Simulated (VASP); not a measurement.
A run of VASP 6.6.1:

File INCAR:

```
ALGO = Normal
EDIFF = 1E-6
ENCUT = 600
GGA = PE
GGA_COMPAT = F
ISIF = 2
ISMEAR = 0
LASPH = T
LCHARG = T
LELF = T
LMAXMIX = 6
LREAL = F
LVHAR = T
LWAVE = F
NBANDS = 16
NELM = 200
PREC = Accurate
SIGMA = 0.05
```

The input KPOINTS:

```
k-points
0
Gamma
  6 6 6
```

The input POSCAR:

```
AcO
1.0
    0.0000000000      2.7425462232      2.7425462232
    2.7425462232      0.0000000000      2.7425462232
    2.7425462232      2.7425462232      0.0000000000
Ac O
1 1
Direct
    0.5000000000      0.5000000000      0.5000000000
    0.0000000000      0.0000000000      0.0000000000
```

Potentials or basis: VASP PAW PBE potentials, release 64 (Ac, O).

Run with:

```bash
$ cat potpaw_PBE.64/Ac/POTCAR potpaw_PBE.64/O/POTCAR > POTCAR
$ mpirun -np 1 vasp_std > vasp.out
```

Hardware: 1 thread of Intel Xeon 8259CL, with other jobs on the host.

Q: Estimate the wall time of this run.

A: It took 34 s on 1 thread of Intel Xeon 8259CL, with other jobs on the host, peak memory 0.19 GiB. Counts: scf iterations 14, k points 16.
